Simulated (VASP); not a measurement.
# Ge8HS8 (a cell with a defect) in VASP: single point with PBE

Aim: the single point of Ge8HS8 (a cell with a defect) with PBE.

All numbers are computed with VASP 6.6.1; they aren't measurements. Logs are shortened: lines on timing, memory, paths and dates and some standing lists are left out, and cuts for length are marked.

## Step 1: The cell of the first run

The cell holds a defect, 17 atoms: a = 5.771 Å, b = 5.771 Å, c = 10.785 Å, α = 90.00°, β = 90.00°, γ = 101.16°.

## Step 2: Single point, PBE, collinear spin (with an interstitial atom, then relaxed in part)

File INCAR:

```
  PREC = Accurate
  ENCUT = 520
  EDIFF = 1E-6
  ISMEAR = 0
  SIGMA = 0.02
  LREAL = Auto
  LASPH = T
  NELM = 150
  ALGO = Normal
  ISIF = 2
  LWAVE = F
  LCHARG = F
  ISPIN = 2
  MAGMOM = 0 0 0 0 0 0 0 0 0 0 0 0 0 0 0 0 1
  LORBIT = 11
  GGA = PE
  NBANDS = 98
  KPAR = 4
```

File KPOINTS:

```
Automatic mesh
0
Gamma
  3 3 2
  0 0 0.5
```

File POSCAR:

```
Ge8HS8
1.0
    0.0000000000     -3.6648200634     -4.4582437440
    0.0000000000     -3.6648200634      4.4582437440
  -10.7854111416      0.0000000000      0.0000000000
Ge S H
8 8 1
Direct
    0.2011042410      0.5613678488      0.1371513753
    0.7041651350      0.0619079435      0.1292176227
    0.8362730524      0.4542645367      0.8764082964
    0.3130538940      0.9279100414      0.8735961483
    0.7041970989      0.5594346824      0.3792118200
    0.2044074059      0.0618396193      0.3780740834
    0.3283401167      0.4483975841      0.6222655689
    0.8211226106      0.9540336736      0.6304625878
    0.1371515217      0.6277469907      0.3580585201
    0.6350754771      0.1299427712      0.3530256421
    0.8981098062      0.3851222080      0.6546443374
    0.3876651349      0.8836462932      0.6550608071
    0.1365955919      0.1282918365      0.1553377488
    0.6352112113      0.6304145586      0.1562313329
    0.8861517873      0.8852155062      0.8530240266
    0.4020104039      0.3779405414      0.8456974366
    0.3174809419      0.6233333360      0.8895012724
```

Potentials or basis: VASP PAW PBE potentials, release 64 (Ge_d, S, H).

Started as:

```bash
$ cat potpaw_PBE.64/Ge_d/POTCAR potpaw_PBE.64/S/POTCAR potpaw_PBE.64/H/POTCAR > POTCAR
$ mpirun -np 4 vasp_std > vasp.out
```

OUTCAR:

```text
PREC = Accurate
   ENCUT = 520
   EDIFF = 1E-6
   ISMEAR = 0
   LREAL = Auto
   LASPH = T
   NELM = 150
   ISIF = 2
   ISPIN = 2
   LORBIT = 11
   GGA = PE

 ion  position               nearest neighbor table
   1  0.201  0.561  0.137-   9 2.45  13 2.46  14 2.47
   2  0.704  0.062  0.129-  14 2.46  13 2.47  10 2.49
   3  0.836  0.454  0.876-  15 2.46  11 2.46  16 2.48
   4  0.313  0.928  0.874-  17 1.77  12 2.42  15 2.44  16 2.57
   5  0.704  0.559  0.379-  10 2.45   9 2.46  14 2.48
   6  0.204  0.062  0.378-  10 2.45   9 2.47  13 2.48
   7  0.328  0.448  0.622-  11 2.46  12 2.49  16 2.49
   8  0.821  0.954  0.630-  11 2.46  12 2.47  15 2.47
   9  0.137  0.628  0.358-   1 2.45   5 2.46   6 2.47
  10  0.635  0.130  0.353-   5 2.45   6 2.45   2 2.49
  11  0.898  0.385  0.655-   8 2.46   3 2.46   7 2.46
  12  0.388  0.884  0.655-   4 2.42   8 2.47   7 2.49
  13  0.137  0.128  0.155-   1 2.46   2 2.47   6 2.48
  14  0.635  0.630  0.156-   2 2.46   1 2.47   5 2.48
  15  0.886  0.885  0.853-   4 2.44   3 2.46   8 2.47
  16  0.402  0.378  0.846-  17 1.65   3 2.48   7 2.49   4 2.57
  17  0.317  0.623  0.890-  16 1.65   4 1.77

  LATTYP: Found a base centered orthorhombic cell.
 ALAT       =     7.3296401268
 B/A-ratio  =     1.2164973087
 C/A-ratio  =     1.4714789478

  Lattice vectors:

 A1 = (   0.0000000000,  -3.6648200634,  -4.4582437440)
 A2 = (   0.0000000000,  -3.6648200634,   4.4582437440)
 A3 = ( -10.7854111416,   0.0000000000,   0.0000000000)

Analysis of symmetry for initial positions (statically):
=====================================================================
 Subroutine PRICEL returns:
 Original cell was already a primitive cell.

 Routine SETGRP: Setting up the symmetry group for a
 base centered orthorhombic supercell.

 Subroutine GETGRP returns: Found  1 space group operations
 (whereof  1 operations were pure point group operations)
 out of a pool of  8 trial point group operations.

The static configuration has the point symmetry C_1 .

Analysis of symmetry for dynamics (positions and initial velocities):
=====================================================================
 Subroutine PRICEL returns:
 Original cell was already a primitive cell.

 Routine SETGRP: Setting up the symmetry group for a
 base centered orthorhombic supercell.

 Subroutine GETGRP returns: Found  1 space group operations
[... 169 lines left out ...]

 number of electron     161.0000008 magnetization       0.1101789

 Free energy of the ion-electron system (eV)
  ---------------------------------------------------
  ext. energy  EPLUGINS =         0.00000000
  ---------------------------------------------------
  free energy    TOTEN  =       -75.37801930 eV

  energy without entropy =      -75.37766453  energy(sigma->0) =      -75.37784191

 E-fermi :   5.0377     XC(G=0):  -9.8019

 val. band max:        5.0150772105   @ k =  -0.0000   0.3333  -0.2500
 cond. band min:       5.0605354895   @ k =   0.0000  -0.3333  -0.2500
 fundamental gap:      0.0454582790
 Fermi energy:         5.0376746888

 spin component 1

 k-point     1 :       0.0000    0.0000    0.2500
  band No.  band energies     occupation
      1     -20.0781      1.00000
      2     -20.0776      1.00000
      3     -20.0752      1.00000
      4     -20.0719      1.00000
      5     -20.0596      1.00000
      6     -20.0558      1.00000
[... 844 lines left out ...]
     91       7.4494      0.00000
     92       7.6784      0.00000
 Fermi energy:         5.0376746888

 spin component 2

 k-point     1 :       0.0000    0.0000    0.2500
  band No.  band energies     occupation
      1     -20.0783      1.00000
      2     -20.0776      1.00000
      3     -20.0752      1.00000
      4     -20.0718      1.00000
      5     -20.0595      1.00000
      6     -20.0557      1.00000
[... 844 lines left out ...]
     91       7.4538      0.00000
     92       7.6820      0.00000
 [bands above 92 left out]

------------------------ aborting loop because EDIFF is reached ----------------------------------------

  FORCE on cell =-STRESS in cart. coord.  units (eV):
  Direction    XX          YY          ZZ          XY          YZ          ZX
  --------------------------------------------------------------------------------------
  -------------------------------------------------------------------------------------
  Total        0.0112755      0.5235259      2.3228513     -0.2094576     -2.0325196     -0.2778669
  in kB        0.0512581      2.3799377     10.5596328     -0.9521896     -9.2397911     -1.2631772
  external PRESSURE =       4.3302762 kB  Pullay stress =       0.0000000 kB

 VOLUME and BASIS-vectors are now :
 -----------------------------------------------------------------------------
  energy-cutoff  :      520.00
  volume of cell :      352.44
      direct lattice vectors                 reciprocal lattice vectors
     0.000000000 -3.664820063 -4.458243744     0.000000000 -0.136432346 -0.112151786
     0.000000000 -3.664820063  4.458243744     0.000000000 -0.136432346  0.112151786
   -10.785411142  0.000000000  0.000000000    -0.092717838  0.000000000  0.000000000

 POSITION                                       TOTAL-FORCE (eV/Angst)
 -----------------------------------------------------------------------------------
     -1.47923     -2.79432      1.60614         0.002015     -0.000830      0.003057
     -1.39367     -2.80752     -2.86334        -0.005214     -0.002446      0.006830
     -9.45242     -4.72959     -1.70309        -0.002633      0.001297     -0.000596
     -9.42209     -4.54791      2.74118         0.003139      0.011406      0.004983
     -4.08996     -4.63098     -0.64539        -0.001889     -0.002304      0.010991
     -4.07768     -0.97575     -0.63560        -0.007207      0.003844      0.008463
[... 9 lines left out ...]
     -9.12119     -2.85838     -0.10731        -0.009166     -0.005693      0.024667
     -9.59364     -3.44792      1.36356         0.009918      0.002130     -0.016398
 -----------------------------------------------------------------------------------
    total drift:                                0.001146     -0.000020      0.003670

  FREE ENERGIE OF THE ION-ELECTRON SYSTEM (eV)
  ---------------------------------------------------
  free  energy   TOTEN  =       -75.3780192962 eV

  energy  without entropy=      -75.3776645288  energy(sigma->0) =      -75.37784191

 total charge

# of ion       s       p       d       tot
------------------------------------------
    1        1.311   0.796  10.033  12.139
    2        1.315   0.778  10.031  12.123
    3        1.310   0.786  10.033  12.129
    4        1.262   0.908  10.049  12.219
    5        1.311   0.788  10.032  12.131
    6        1.313   0.786  10.032  12.131
[... 9 lines left out ...]
   16        1.379   2.298   0.000   3.677
   17        0.492   0.027   0.000   0.519
--------------------------------------------------
tot         21.800  25.053  80.271 127.124

 magnetization (x)

# of ion       s       p       d       tot
------------------------------------------
    1        0.000   0.000   0.000   0.001
    2        0.000  -0.000   0.000   0.000
    3        0.000  -0.001   0.000  -0.000
    4        0.006   0.019   0.001   0.027
    5       -0.000  -0.000   0.000  -0.000
    6        0.000   0.000   0.000   0.000
[... 9 lines left out ...]
   16        0.004   0.016   0.000   0.020
   17        0.011   0.001   0.000   0.011
--------------------------------------------------
tot          0.023   0.041   0.002   0.066
```

OSZICAR:

```text
N       E                     dE             d eps       ncg     rms          rms(c)
DAV:   1     0.244829320675E+04    0.24483E+04   -0.65708E+04  4752   0.359E+03
DAV:   2     0.492008827028E+03   -0.19563E+04   -0.18574E+04  3528   0.115E+03
DAV:   3    -0.631778982824E+01   -0.49833E+03   -0.46876E+03  3826   0.271E+02
DAV:   4    -0.724384257440E+02   -0.66121E+02   -0.64097E+02  4328   0.102E+02
DAV:   5    -0.756748051438E+02   -0.32364E+01   -0.31971E+01  4096   0.232E+01    0.203E+01
DAV:   6    -0.753366306096E+02    0.33817E+00   -0.69190E+00  4784   0.824E+00    0.128E+01
DAV:   7    -0.753626054256E+02   -0.25975E-01   -0.25916E+00  4760   0.420E+00    0.531E+00
DAV:   8    -0.753809087030E+02   -0.18303E-01   -0.26522E-01  4222   0.212E+00    0.159E+00
DAV:   9    -0.753761019083E+02    0.48068E-02   -0.76122E-02  4368   0.103E+00    0.559E-01
DAV:  10    -0.753771569674E+02   -0.10551E-02   -0.11454E-02  4270   0.531E-01    0.290E-01
DAV:  11    -0.753777485238E+02   -0.59156E-03   -0.22046E-03  4072   0.196E-01    0.154E-01
DAV:  12    -0.753779580290E+02   -0.20951E-03   -0.38177E-04  4462   0.830E-02    0.744E-02
DAV:  13    -0.753780080233E+02   -0.49994E-04   -0.10942E-04  4040   0.402E-02    0.319E-02
DAV:  14    -0.753780178554E+02   -0.98321E-05   -0.44148E-05  3838   0.233E-02    0.122E-02
DAV:  15    -0.753780189278E+02   -0.10724E-05   -0.53193E-06  3248   0.113E-02    0.773E-03
DAV:  16    -0.753780192962E+02   -0.36840E-06   -0.19549E-06  2872   0.563E-03
   1 F= -.75378019E+02 E0= -.75377842E+02  d E =-.354767E-03  mag=     0.1104
```

It took 6.7 min on 4 MPI ranks of AMD EPYC 7R43 (Zen 3), shared host; peak memory 0.79 GiB.

What came out:

| Item | Value |
| --- | --- |
| Free energy | -75.3780 eV |
| Pressure | 0.4 GPa |
| Largest force | 0.027 eV/Å |
| Net moment | 0.11 μB per cell |
| Site moments | Ge +0.00, -0.00, +0.03 (each value once); S +0.00, -0.00, +0.02 (each value once); H +0.01 μB |
| Valence electrons inside the program's atomic spheres | Ge 12.14, 12.12, 12.13, 12.22 (each value once); S 3.69, 3.68 (each value once); H 0.52 |

Forces in eV/Å, atoms in the order of the input:
```
Ge   0.002 -0.001  0.003
Ge  -0.005 -0.002  0.007
Ge  -0.003  0.001 -0.001
Ge   0.003  0.011  0.005
Ge  -0.002 -0.002  0.011
Ge  -0.007  0.004  0.008
Ge   0.002  0.001 -0.004
Ge   0.007 -0.004 -0.011
S    0.001  0.002 -0.001
S    0.006 -0.001 -0.006
S    0.002 -0.002 -0.002
S   -0.009  0.005  0.004
S    0.006  0.000 -0.005
S    0.002  0.003 -0.011
S   -0.006 -0.011 -0.007
S   -0.009 -0.006  0.025
H    0.010  0.002 -0.016
```

Stress tensor (GPa, compression positive):
```
 0.01 -0.10 -0.13
-0.10  0.24 -0.92
-0.13 -0.92  1.06
```

Levels at points of the mesh, in eV from the Fermi level:
Spin up:
```
           k point  band 77  band 78  band 79  band 80  band 81  band 82  band 83  band 84  band 85  band 86
(0.00, 0.00, 0.25)    -2.01    -1.97    -1.46    -0.89     0.96     1.36     1.90     2.04     2.20     2.25
```
Spin down:
| k point | band 76 | band 77 | band 78 | band 79 | band 80 | band 81 | band 82 | band 83 | band 84 | band 85 |
| --- | --- | --- | --- | --- | --- | --- | --- | --- | --- | --- |
| (0.00, 0.00, 0.25) | -2.22 | -2.01 | -1.97 | -1.46 | -0.89 | 0.97 | 1.40 | 1.90 | 2.04 | 2.20 |

Caveat: the k points lie up to 0.37 Å⁻¹ apart; the cell differs from its parent crystal (with an interstitial atom, then relaxed in part).
